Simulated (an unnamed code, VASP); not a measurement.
**Two plane-wave programs on Cs3Si**

The input INCAR:

```
SYSTEM = Cs3Si
PREC = Accurate ; ENCUT = 520
EDIFF = 1E-6 ; ISMEAR = 0
SIGMA = 0.1 ; LREAL = .FALSE.
LASPH = .TRUE. ; NELM = 100
ALGO = Normal ; ISIF = 2
LWAVE = .FALSE. ; LCHARG = .FALSE.
GGA = PE ; NBANDS = 24
```

KPOINTS

```
regular mesh
0
G
  4 4 4
  0 0 0
```

Contents of POSCAR:

```
Cs3Si
1.0
    5.2876277536      0.0000000000      0.0000000000
    0.0000000000      5.2876277536      0.0000000000
    0.0000000000      0.0000000000      5.2876277536
Cs Si
3 1
Direct
    0.0000000000      0.5000000000      0.5000000000
    0.5000000000      0.0000000000      0.5000000000
    0.5000000000      0.5000000000      0.0000000000
    0.0000000000      0.0000000000      0.0000000000
```

Input for the unnamed code:

```yaml
crystal:
  lattice:
    - [5.2876277536, 0.0, 0.0]
    - [0.0, 5.2876277536, 0.0]
    - [0.0, 0.0, 5.2876277536]
  atoms:
    - { symbol: Cs, position: [0.0, 0.5, 0.5] }
    - { symbol: Cs, position: [0.5, 0.0, 0.5] }
    - { symbol: Cs, position: [0.5, 0.5, 0.0] }
    - { symbol: Si, position: [0.0, 0.0, 0.0] }
basis:
  ecutwfc: 420
kpoints:
  mp_grid: { grid: [4, 4, 4] }
hamiltonian:
  xc: pbe
scf:
  occupations: { method: gaussian, width: 0.1 }
  lower_state_search: "off"
output:
  forces: true
  stress: true
  eigenvalues: true
```

Alike in both runs: task single point; functional PBE; k mesh 4 × 4 × 4; occupations gaussian, width 0.1 eV; no spin polarisation.

|  | VASP | unnamed code |
| --- | --- | --- |
| version | VASP 6.6.1 | unnamed code |
| potentials or method | VASP PAW PBE potentials, release 64 (Cs_sv, Si) | scalar-relativistic, plane waves, PAW |
| plane-wave cutoff (eV) | 520 | 420 |
| valence electrons in the cell | 31 | 31 |

VASP gave:

```
gap on the k mesh at the Fermi level (eV) : none
pressure (GPa)                            : 4.5
```

**Question.** Which values does the unnamed code return?

**Answer.** gap on the k mesh at the Fermi level (eV): none; pressure (GPa): 4.3.

A gap of «none» marks a metal or a gap that the smearing closes.

Neither program's run includes spin-orbit coupling.

How long it took:

|  | unnamed code | VASP |
| --- | --- | --- |
| wall time | 2.6 s | not given |
| run on | 1 thread | 1 core |
| processor | Arm Neoverse V1 | Intel Xeon 6975P-C (Granite Rapids) |
| launch command | `dft run input.yaml --threads 1 --pin off --max-ram 2560MiB --backend cpu --events-out ev --progress --plain --runs-dir out` | `mpirun -np 1 vasp_std > vasp.out` |

Each run was timed once on a host shared with other jobs, which can slow it. A time includes anything else that the run computed. The unnamed code was a development build.
